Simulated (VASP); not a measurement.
Wanted: the native input for a VASP 6.6.1 run.

```
Task                   : single point
Functional             : LDA
Potentials or basis    : VASP PAW LDA potentials, release 64 (Hf_pv)
Cutoff                 : 500 eV
k mesh                 : 12 × 12 × 12
Occupations            : fermi-dirac, width 0.1 eV
Spin                   : non-collinear spin, zero start, spin-orbit coupling
Starting moments       : [[0.0, 0.0, 0.0]] μB
Dipole correction      : no
Further INCAR settings : ALGO = Normal; EDIFF = 1e-06; NBANDS = 21
```

The structure of Hf lies in POSCAR:

```
Hf
1.0
    0.0000000000      2.1802972769      2.1802972769
    2.1802972769      0.0000000000      2.1802972769
    2.1802972769      2.1802972769      0.0000000000
Hf
1
Direct
    0.0000000000      0.0000000000      0.0000000000
```

This isn't the form of Hf at room conditions, which is hcp.

The input as run:

INCAR

```
PREC = Accurate
ENCUT = 500
EDIFF = 1E-6
ISMEAR = -1
SIGMA = 0.1
LREAL = F
LASPH = T
NELM = 200
ALGO = Normal
ISIF = 2
LWAVE = F
LCHARG = F
MAGMOM = 0 0 0
LORBIT = 11
LSORBIT = T
GGA_COMPAT = F
LORBMOM = T
LMAXMIX = 4
NBANDS = 21
```

KPOINTS

```
regular mesh
0
Gamma
  12 12 12
```

Potentials or basis: VASP PAW LDA potentials, release 64 (Hf_pv).

Run with:

```sh
$ cat potpaw_LDA.64/Hf_pv/POTCAR > POTCAR
$ mpirun -np 1 vasp_ncl > vasp.out
```

Results of the run:

```yaml
Pressure: -0.6 GPa
Net_moment: 0.00 μB per cell
Valence_electrons_inside_the_program's_atomic_spheres: Hf 8.57
```

It took 57 s on 1 thread of Intel Xeon 8481C (shared host), peak memory 0.19 GiB.
